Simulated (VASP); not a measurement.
Write the native input for VASP 6.6.1 that does the following.

```
Task                   : single point
Functional             : PBE
Potentials or basis    : VASP PAW PBE potentials, release 64 (Be, Cd, Te)
Cutoff                 : 600 eV
k mesh                 : 4 × 4 × 2
Occupations            : gaussian, width 0.2 eV
Spin                   : no spin polarisation
Dipole correction      : no
Further INCAR settings : ALGO = Normal; EDIFF = 1e-06; NBANDS = 26
```

The structure of Be2CdTe3 lies in POSCAR:

```
Be2CdTe3
1.0
    4.2192072575      0.0000000000      0.0000000000
   -2.1096036288      3.6539406689      0.0000000000
    0.0000000000      0.0000000000     13.0704345466
Be Cd Te
2 1 3
Direct
    0.3333333333      0.6666666667      0.5000000000
    0.6666666667      0.3333333333      0.5000000000
    0.0000000000      0.0000000000      0.0000000000
    0.0000000000      0.0000000000      0.2021203629
    0.0000000000      0.0000000000      0.7978796371
    0.0000000000      0.0000000000      0.5000000000
```

The cell was generated, and may not be a known phase.

These files were run (other wordings do the same):

INCAR

```
SYSTEM = Be2CdTe3
PREC = Accurate
ENCUT = 600
EDIFF = 1E-6
ISMEAR = 0
SIGMA = 0.2
LREAL = .False.
LASPH = .True.
NELM = 120
ALGO = Normal
ISIF = 2
LWAVE = .False.
LCHARG = .False.
GGA = PE
NBANDS = 26
GGA_COMPAT = .False.
```

KPOINTS

```
Automatic mesh
0
Gamma
  4 4 2
  0 0 0
```

Potentials or basis: VASP PAW PBE potentials, release 64 (Be, Cd, Te).

The run is started by

```console
$ cat potpaw_PBE.64/Be/POTCAR potpaw_PBE.64/Cd/POTCAR potpaw_PBE.64/Te/POTCAR > POTCAR
$ mpirun -np 1 vasp_std > vasp.out
```

Results of the run:

```
Pressure               : 0.3 GPa
Largest force          : 0.020 eV/Å
Band gap on the k mesh : zero (bands 17 and 18 overlap by 0.56 eV)
```

Caveat: the k points lie up to 0.43 Å⁻¹ apart, too coarse for converged energies and pressures of a metal; semilocal functionals underestimate gaps, and a narrow one can read as zero; spin-orbit coupling is left out, which moves the levels of the heavy elements.

Run time: 49 s on 1 thread of Intel Xeon 8481C, with other jobs on the host, peak memory 0.38 GiB.
